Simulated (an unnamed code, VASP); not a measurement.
One calculation of Ta5Ti3, two programs

```
Ti Ta
1.0
    18.28261    0.00000    0.00000
     0.00000    1.65467    2.37130
     0.00000   -1.65467    2.37130
Ti Ta
3 5
Cartesian
  0.0000 0.0000 0.1735
  2.2216 0.0000 2.0445
  16.0610 0.0000 2.0445
  4.4624 0.0000 0.0957
  13.8202 0.0000 0.0957
  11.4805 0.0000 2.4650
  9.1413 0.0000 0.1096
  6.8022 0.0000 2.4650
```

Alike in both runs: task single point; functional r2SCAN; k mesh 2 × 12 × 12; occupations gaussian, width 0.1 eV; no spin polarisation.

```csv
,VASP,unnamed code
version,VASP 6.6.1,unnamed code
potentials or method,"VASP PAW PBE potentials, release 64 (Ti_sv, Ta_pv)","scalar-relativistic, plane waves, PAW"
plane-wave cutoff (eV),520,500
valence electrons in the cell,91,101
```

```csv
,VASP,unnamed code,unnamed code less VASP
gap on the k mesh at the Fermi level (eV),none,none,-
pressure (GPa),-1.3,-1.8,-0.51
"traceless stress, the component that is largest in VASP (GPa)",0.36,0.36,+0.003
rms of the force components (eV/Å),0.021,0.023,+0.0014
```

VASP's potentials were made for PBE, not for r2SCAN. Atom by atom the forces differ by 0.002 eV/Å (rms over components). A gap of «none» marks a metal or a gap that the smearing closes. The functional is the same, so the differences come from potentials, cutoffs and numerics. VASP's potentials hold 91 valence electrons a cell and the unnamed code's 101, so a difference there can come from the potentials and not from the codes.

Spin-orbit coupling is off throughout.

How long it took:

- unnamed code: 12 min of wall time on 1 thread of an Arm Neoverse V1, started by `dft run input.yaml --threads 1 --pin off --max-ram 2560MiB --backend cpu --events-out ev --progress --plain --runs-dir out`.

Each time is that of a single run on a shared host, so it is rough. A time includes anything else that the run computed. The unnamed code was a development build.
